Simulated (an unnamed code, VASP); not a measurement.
# Ga8SbN7 in VASP and in the unnamed code

Contents of INCAR:

```
  ALGO = Normal
  EDIFF = 1E-6
  ENCUT = 520
  GGA = CA
  GGA_COMPAT = False
  ISIF = 2
  ISMEAR = 0
  LASPH = True
  LCHARG = True
  LELF = True
  LREAL = False
  LVHAR = True
  LWAVE = False
  NBANDS = 86
  NELM = 120
  PREC = Accurate
  SIGMA = 0.02
```

The input KPOINTS:

```
k-points
0
Gamma
  2 2 2
```

POSCAR

```
Ga8SbN7
1.0
    0.0000000000      4.5070020000      4.5070020000
    4.5070020000      0.0000000000      4.5070020000
    4.5070020000      4.5070020000      0.0000000000
Ga Sb N
8 1 7
Direct
    0.0000000000      0.0000000000      0.0000000000
    0.0000000000      0.0000000000      0.5000000000
    0.0000000000      0.5000000000      0.0000000000
    0.0000000000      0.5000000000      0.5000000000
    0.5000000000      0.0000000000      0.0000000000
    0.5000000000      0.0000000000      0.5000000000
    0.5000000000      0.5000000000      0.0000000000
    0.5000000000      0.5000000000      0.5000000000
    0.3750000000      0.3750000000      0.3750000000
    0.3750000000      0.3750000000      0.8750000000
    0.3750000000      0.8750000000      0.3750000000
    0.3750000000      0.8750000000      0.8750000000
    0.8750000000      0.3750000000      0.3750000000
    0.8750000000      0.3750000000      0.8750000000
    0.8750000000      0.8750000000      0.3750000000
    0.8750000000      0.8750000000      0.8750000000
```

Input for the unnamed code:

```yaml
crystal:
  lattice:
    - [0.0, 2.253501, 2.253501]
    - [2.253501, 0.0, 2.253501]
    - [2.253501, 2.253501, 0.0]
  atoms:
    - { symbol: Ga, position: [0.0, 0.0, 0.0] }
    - { symbol: "N", position: [0.75, 0.75, 0.75] }
  supercell: [2, 2, 2]
  defects:
    - { substitution: { at: 1, symbol: Sb } }
kpoints:
  mp_grid:
    grid: [2, 2, 2]
hamiltonian:
  xc: lda
  pseudopotentials:
    kind: paw
scf:
  occupations:
    method: gaussian
    width: 0.02
output:
  forces: true
  eigenvalues: true
```

Alike in both runs: task single point; functional LDA; k mesh 2 × 2 × 2; occupations gaussian, width 0.02 eV; no spin polarisation.

|  | VASP | unnamed code |
| --- | --- | --- |
| version | VASP 6.6.1 | unnamed code |
| potentials or method | VASP PAW LDA potentials, release 64 (Ga_d, Sb, N), cutoff 520 eV | plane waves, PAW |
| valence electrons in the cell | 144 | 154 |

```tsv
	VASP	unnamed code	unnamed code less VASP
gap on the k mesh at the Fermi level (eV)	1.29	1.28	-0.015
rms of the force components (eV/Å)	4.509	4.503	-0.0064
```

LDA's correlation is that of Perdew and Zunger in VASP and of Perdew and Wang (1992) in the unnamed code. VASP's potentials hold 144 valence electrons a cell and the unnamed code's 154, so a difference there can come from the potentials and not from the codes.

The k mesh is coarse, so the values compare programs but aren't converged. Spin-orbit coupling is off throughout.
